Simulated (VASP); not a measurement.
# Mn in VASP: further runs

The runs below take Mn through single point, with LDA.

All numbers are computed with VASP 6.6.1; they aren't measurements. Logs are shortened: lines on timing, memory, paths and dates and some standing lists are left out, and cuts for length are marked.

### 1 The cell of the first run

The typed cell holds 2 atoms: a = 2.465 Å, b = 2.465 Å, c = 3.974 Å, α = 90.00°, β = 90.00°, γ = 120.00°.

### 2 Single point, LDA (volume scaled by 1.04)

The input, INCAR:

```
PREC = Accurate
ENCUT = 520
EDIFF = 1E-6
ISMEAR = -1
SIGMA = 0.1
LREAL = F
LASPH = T
NELM = 100
ALGO = Normal
ISIF = 2
LWAVE = F
LCHARG = F
NBANDS = 20
```

The input, KPOINTS:

```
Automatic mesh
0
Gamma
  17 17 9
```

The input, POSCAR:

```
Mn
1.0
   -1.3616424012      1.6569355124      1.2144920607
    1.6569355124     -1.3616424012      1.2144920607
    2.7690629918      2.7690629918     -0.6736621868
Mn
2
Direct
    0.0416635149      0.9583364851      0.0000000000
    0.7083364851      0.2916635149      0.5000000000
```

Potentials or basis: VASP PAW LDA potentials, release 64 (Mn_pv).

Started as:

```bash
$ cat potpaw_LDA.64/Mn_pv/POTCAR > POTCAR
$ mpirun -np 1 vasp_std > vasp.out
```

OUTCAR:

```text
PREC = Accurate
   ENCUT = 520
   EDIFF = 1E-6
   ISMEAR = -1
   LREAL = F
   LASPH = T
   NELM = 100
   ISIF = 2

 ion  position               nearest neighbor table
   1  0.042  0.958  0.000-   2 2.44   2 2.44   2 2.44   2 2.44   2 2.44   2 2.44
   2  0.708  0.292  0.500-   1 2.44   1 2.44   1 2.44   1 2.44   1 2.44   1 2.44

  LATTYP: Found a base centered monoclinic cell.
 ALAT       =     2.4646216556
 B/A-ratio  =     1.7320767327
 C/A-ratio  =     1.6122424770
 COS(beta)  =    -0.0000964230

  Lattice vectors:

 A1 = (  -1.3616424012,   1.6569355124,   1.2144920607)
 A2 = (   1.6569355124,  -1.3616424012,   1.2144920607)
 A3 = (   2.7690629918,   2.7690629918,  -0.6736621868)

Analysis of symmetry for initial positions (statically):
=====================================================================
 Subroutine PRICEL returns:
 Original cell was already a primitive cell.

 Routine SETGRP: Setting up the symmetry group for a
 base centered monoclinic supercell.

 Subroutine GETGRP returns: Found  4 space group operations
 (whereof  2 operations were pure point group operations)
 out of a pool of  4 trial point group operations.

The static configuration has the point symmetry C_2 .
 The point group associated with its full space group is C_2h.

Analysis of symmetry for dynamics (positions and initial velocities):
=====================================================================
 Subroutine PRICEL returns:
 Original cell was already a primitive cell.

 Routine SETGRP: Setting up the symmetry group for a
 base centered monoclinic supercell.

 Subroutine GETGRP returns: Found  4 space group operations
 (whereof  2 operations were pure point group operations)
 out of a pool of  4 trial point group operations.

The dynamic configuration has the point symmetry C_2 .
 The point group associated with its full space group is C_2h.

 Subroutine INISYM returns: Found  4 space group operations
 (whereof  2 operations are pure point group operations),
 and found     1 'primitive' translations

----------------------------------------------------------------------------------------

                                     Primitive cell

  volume of cell :      20.9035

  direct lattice vectors                    reciprocal lattice vectors
    -1.361642401  1.656935512  1.214492061    -0.117000607  0.214281218  0.399868281
     1.656935512 -1.361642401  1.214492061     0.214281218 -0.117000607  0.399868281
     2.769062992  2.769062992 -0.673662187     0.175379489  0.175379489 -0.042641987
[... 76 lines left out ...]
   ISTART =      0    job   : 0-new  1-cont  2-samecut
   ICHARG =      2    charge: 1-file 2-atom 10-const
   ISPIN  =      1    spin polarized calculation?
   LNONCOLLINEAR =      F non collinear calculations
   LSORBIT =      F    spin-orbit coupling
   LASPH  =      T    aspherical Exc in radial PAW
   ENCUT  =  520.0 eV  38.22 Ry    6.18 a.u.   4.58  4.58  7.39*2*pi/ulx,y,z
   NELM   =    100;   NELMIN=  2; NELMDL= -5     # of ELM steps
   EDIFF  = 0.1E-05   stopping-criterion for ELM
   LREAL  =      F    real-space projection
   EDIFFG = 0.1E-04   stopping-criterion for IOM
   NSW    =      0    number of steps for IOM
   IBRION =     -1    ionic relax: 0-MD 1-quasi-New 2-CG
   NFREE  =      0    steps in history (QN), initial steepest desc. (CG)
   ISIF   =      2    stress and relaxation
   ISYM   =      2    0-nonsym 1-usesym 2-fastsym
   POTIM  = 0.5000    time-step for ionic-motion
   TEBEG  =    0.0;   TEEND  =   0.0 temperature during run
   PSTRESS=    0.0 pullay stress
   NELECT =      26.0000    total number of electrons
   NUPDOWN=      -1.0000    fix difference up-down
   EMIN   =  10.00;   EMAX   =-10.00  energy-range for DOS
   EFERMI =   0.00;   METHOD = LEGACY
   ISMEAR =    -1;   SIGMA  =   0.10  broadening in eV -4-tet -1-fermi 0-gaus
   EFERMI_NEDOS =   21; number of points for ismear=-14 and -15
   IALGO  =     38    algorithm
   IMIX   =      4    mixing-type and parameters
     AMIX     =   0.40;   BMIX     =  1.00
     AMIX_MAG =   1.60;   BMIX_MAG =  1.00
  volume/ion in A,a.u.               =      10.45        70.53
  Fermi-wavevector in a.u.,A,eV,Ry     =   1.760597  3.327045 42.173984  3.099700
  Thomas-Fermi vector in A             =   2.829331
   LORBIT       =      0    0 simple, 1 ext, 2 COOP (PROOUT), +10 PAW based schemes
   GGA     = CA    functional components
   LHFCALC =     F    Hartree Fock is set to
   AEXX    =    0.0000 exact exchange contribution
   IVDW    =     0    specifies the selected vdW correction
   LEPSILON=     F    determine dielectric tensor
   LRPA    =     F    only Hartree local field effects (RPA)
 non-spin polarized calculation
  energy-cutoff  :      520.00
  volume of cell :       20.90
 maximum number of plane-waves:       580
   NGX =  9   NGY =  9   NGZ = 15

 number of electron      26.0000002 magnetization

 Free energy of the ion-electron system (eV)
  ---------------------------------------------------
  ext. energy  EPLUGINS =         0.00000000
  ---------------------------------------------------
  free energy    TOTEN  =       -20.31675632 eV

  energy without entropy =      -20.22566770  energy(sigma->0) =      -20.27121201

 E-fermi :  10.5674     XC(G=0): -14.5391

 val. band max:       10.5540135088   @ k =  -0.1176   0.1176   0.1111
 cond. band min:      10.5726935950   @ k =  -0.0588   0.2353   0.1111
 fundamental gap:      0.0186800863
 Fermi energy:        10.5673696565

 k-point     1 :       0.0000    0.0000    0.0000
  band No.  band energies     occupation
      1     -37.3420      2.00000
      2     -36.6022      2.00000
      3     -36.6021      2.00000
      4     -36.4827      2.00000
      5     -36.4826      2.00000
      6     -36.4597      2.00000
[... 541 lines left out ...]
     19      20.2469      0.00000
     20      30.8277      0.00000

 [... further k-points ...]
[... 5 lines left out ...]
  --------------------------------------------------------------------------------------
  -------------------------------------------------------------------------------------
  Total       -1.5056934     -1.5056934     -1.4937509     -0.0115388      0.0039914      0.0039914
  in kB     -115.4061237   -115.4061237   -114.4907722     -0.8844051      0.3059276      0.3059267
  external PRESSURE =    -115.1010065 kB  Pullay stress =       0.0000000 kB

 VOLUME and BASIS-vectors are now :
 -----------------------------------------------------------------------------
  energy-cutoff  :      520.00
  volume of cell :       20.90
      direct lattice vectors                 reciprocal lattice vectors
    -1.361642401  1.656935512  1.214492061    -0.117000607  0.214281218  0.399868281
     1.656935512 -1.361642401  1.214492061     0.214281218 -0.117000607  0.399868281
     2.769062992  2.769062992 -0.673662187     0.175379489  0.175379489 -0.042641987

 POSITION                                       TOTAL-FORCE (eV/Angst)
 -----------------------------------------------------------------------------------
      1.53117     -1.23588      1.21449        -0.000015      0.000015      0.000000
      0.90330      2.16106      0.87766         0.000015     -0.000015     -0.000000
 -----------------------------------------------------------------------------------
    total drift:                                0.000000     -0.000000      0.000000

  FREE ENERGIE OF THE ION-ELECTRON SYSTEM (eV)
  ---------------------------------------------------
  free  energy   TOTEN  =       -20.3167563156 eV

  energy  without entropy=      -20.2256677027  energy(sigma->0) =      -20.27121201
```

stdout:

```text
POSCAR found type information on POSCAR Mn
 POSCAR found :  1 types and       2 ions
 scaLAPACK will be used
 LDA part: xc-table for (Slater(with rela. corr.)+CA(PZ))
 , standard interpolation
 POSCAR, INCAR and KPOINTS ok, starting setup
 FFT: planning ... GRIDC
 FFT: planning ... GRID_SOFT
 FFT: planning ... GRID
 WAVECAR not read
 entering main loop
```

Run time: 73 s. Hardware: 1 thread of Intel Xeon 6975P-C (Granite Rapids), shared host; peak memory 0.31 GiB.

What came out:

```
Free energy            : -20.3168 eV
Pressure               : -11.5 GPa
Band gap on the k mesh : zero (band 13 reaches 11.58 eV, above the bottom of band 14 at 9.53 eV)
```

Levels at points of the mesh, in eV from the Fermi level:
| k point | band 11 | band 12 | band 13 | band 14 | band 15 | band 16 |
| --- | --- | --- | --- | --- | --- | --- |
| (0.00, 0.00, 0.00) | -0.99 | -0.51 | -0.51 | 0.01 | 0.01 | 0.92 |

Caveat: the run has no spin polarisation. Spin polarisation is off, so any magnetic state and its effect on volume and gap are missing.

### 3 Single point, LDA (volume scaled by 1.08)

The input, INCAR:

```
PREC = Accurate
ENCUT = 520
EDIFF = 1E-6
ISMEAR = -1
SIGMA = 0.1
LREAL = F
LASPH = T
NELM = 60
ALGO = Normal
ISIF = 2
LWAVE = F
LCHARG = T
GGA = CA
LELF = T
LVHAR = T
NBANDS = 20
```

KPOINTS is that of step 2.

The input, POSCAR:

```
Mn
1.0
   -1.3788802109      1.6779116064      1.2298670101
    1.6779116064     -1.3788802109      1.2298670101
    2.8041181435      2.8041181435     -0.6821904616
Mn
2
Direct
    0.0416635149      0.9583364851      0.0000000000
    0.7083364851      0.2916635149      0.5000000000
```

Potentials or basis: VASP PAW LDA potentials, release 64 (Mn_pv).

Started as:

```bash
$ cat potpaw_LDA.64/Mn_pv/POTCAR > POTCAR
$ mpirun -np 1 vasp_std > vasp.out
```

Wall time 85 s (1 thread of Intel Xeon 6975P-C (Granite Rapids), shared host); peak memory 0.32 GiB.

It converged, with:

- Free energy: -20.2346 eV
- Pressure: -21.2 GPa
- Band gap on the k mesh: zero (band 13 reaches 10.98 eV, above the bottom of band 14 at 9.05 eV)

Stress tensor (GPa, compression positive):
```
-21.21  -0.14   0.04
 -0.14 -21.21   0.04
  0.04   0.04 -21.08
```

Levels at points of the mesh, in eV from the Fermi level:
| k point | band 10 | band 11 | band 12 | band 13 | band 14 | band 15 | band 16 | band 17 |
| --- | --- | --- | --- | --- | --- | --- | --- | --- |
| (0.00, 0.00, 0.00) | -0.95 | -0.93 | -0.48 | -0.48 | 0.02 | 0.02 | 0.86 | 1.59 |

Caveat: the run has no spin polarisation.

### 4 Single point, LDA (volume scaled by 1.12)

The input, INCAR:

```
  PREC = Accurate
  ENCUT = 520
  EDIFF = 1E-6
  ISMEAR = -1
  SIGMA = 0.1
  LREAL = F
  LASPH = T
  NELM = 100
  ALGO = Normal
  ISIF = 2
  LWAVE = F
  LCHARG = F
  GGA = CA
  NBANDS = 20
```

The input, KPOINTS:

```
regular mesh
0
Gamma
  17 17 9
```

The input, POSCAR:

```
Mn
1.0
   -1.3956974807      1.6983759599      1.2448668666
    1.6983759599     -1.3956974807      1.2448668666
    2.8383180767      2.8383180767     -0.6905106775
Mn
2
Direct
    0.0416635149      0.9583364851      0.0000000000
    0.7083364851      0.2916635149      0.5000000000
```

Started as:

```bash
$ cat potpaw_LDA.64/Mn_pv/POTCAR > POTCAR
$ mpirun -np 1 vasp_std > vasp.out
```

It took 93 s on 1 thread of Intel Xeon 6975P-C (Granite Rapids), shared host; peak memory 0.33 GiB.

The run converged. Its results:

* Free energy: -20.1089 eV
* Pressure: -28.9 GPa
* Band gap on the k mesh: zero (band 13 reaches 10.43 eV, above the bottom of band 14 at 8.60 eV)

Stress tensor (GPa, compression positive):
```
-28.95  -0.20   0.05
 -0.20 -28.95   0.05
  0.05   0.05 -28.77
```

Levels at points of the mesh, in eV from the Fermi level:
```
           k point  band 11  band 12  band 13  band 14  band 15  band 16
(0.00, 0.00, 0.00)    -0.88    -0.45    -0.45     0.02     0.02     0.81
```

Caveat: the run has no spin polarisation. Spin polarisation is off, so any magnetic state and its effect on volume and gap are missing.

### 5 Overview

```csv
cell,gap on the mesh (eV),pressure (GPa)
"a = 2.465, b = 2.465, c = 3.974 Å, angles 90.0, 90.0, 120.0°, 2 atoms",none,-11.5
"a = 2.496, b = 2.496, c = 4.024 Å, angles 90.0, 90.0, 120.0°, 2 atoms",none,-21.2
"a = 2.526, b = 2.526, c = 4.073 Å, angles 90.0, 90.0, 120.0°, 2 atoms",none,-28.9
```

Alike in all rows: task single point; level LDA; potentials or basis VASP PAW LDA potentials, release 64 (Mn_pv); no spin polarisation; k mesh 17 × 17 × 9; cutoff (eV) 520; smearing fermi-dirac 0.1 eV.

Caveats: the run has no spin polarisation.

Total energies depend on the potentials used, so only differences within one code and one set of settings carry meaning.
